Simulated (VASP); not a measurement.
Crystal: TiO.

```xyz
4
Lattice="2.8516 0.0000 0.0000 -1.4258 2.4696 0.0000 0.0000 0.0000 5.5675" Properties=species:S:1:pos:R:3 pbc="T T T"
Ti    0.0076    1.7223    1.4606
Ti    1.3048    0.6366    4.1273
O    -0.0577    0.0601   -0.1103
O     0.0604   -0.1891    2.8975
```

```yaml
Program: VASP 6.6.1
Task: relaxation of cell and atoms
Functional: PBEsol
Potentials_or_basis: VASP PAW PBE potentials, release 64 (Ti_sv, O)
Cutoff: 600 eV
k_mesh: 12 × 12 × 4
Occupations: gaussian, width 0.1 eV
Spin: no spin polarisation
```

At the start: pressure -1.5 GPa; volume 9.80 Å³/atom.

**Question.** Where does the relaxation end?

**Answer.** Over 18 steps the energy falls by 151.9 meV/atom and the volume is 9.41 Å³/atom (-4.0 %); space group P6_3/mmc (No. 194, to 0.05 Å).

The path:
```tsv
step	energy change (eV)	largest force (eV/Å)	pressure (GPa)	volume (Å³)
1	0.0000	2.2150	-1.50	39.21
2	-0.4286	0.8854	-4.01	38.68
3	-0.4412	0.8743	-3.59	38.57
4	-0.5329	0.8045	3.92	37.22
5	-0.5338	0.7987	5.08	37.06
6	-0.5940	0.4495	-0.33	37.71
7	-0.5942	0.4646	-0.47	37.74
8	-0.6064	0.1159	-0.23	37.66
9	-0.6064	0.1160	-0.21	37.66
10	-0.6074	0.0438	0.23	37.59
11	-0.6075	0.0354	0.32	37.57
12	-0.6077	0.0223	-0.20	37.66
13	-0.6077	0.0226	-0.17	37.66
14	-0.6078	0.0070	-0.05	37.63
15	-0.6078	0.0083	0.02	37.63
16	-0.6078	0.0078	0.01	37.63
17	-0.6078	0.0076	0.01	37.63
18	-0.6078	0.0022	-0.02	37.63
```

Final structure:
```cif
data_structure
_symmetry_space_group_name_H-M 'P 1'
_symmetry_Int_Tables_number 1
_cell_length_a 2.8207
_cell_length_b 2.8208
_cell_length_c 5.4617
_cell_angle_alpha 90.000
_cell_angle_beta 89.997
_cell_angle_gamma 120.003
_cell_volume 37.63
loop_
_atom_site_label
_atom_site_type_symbol
_atom_site_fract_x
_atom_site_fract_y
_atom_site_fract_z
_atom_site_occupancy
Ti1 Ti 0.31143 0.64244 0.25106 1
Ti2 Ti 0.64492 0.30905 0.75107 1
O1 O 0.97807 0.97571 0.00108 1
O2 O 0.97823 0.97580 0.50107 1
```

Caveat: the PAW data sets were made with another functional, which shifts forces and pressure a little.

The PBEsol cell relaxation behind this (4 atoms in its input) needed 18 min of wall time on one MPI rank of Intel Xeon 6975P-C (Granite Rapids). Command: `mpirun -np 1 vasp_std > vasp.out`. The host was shared, so the time is rough.
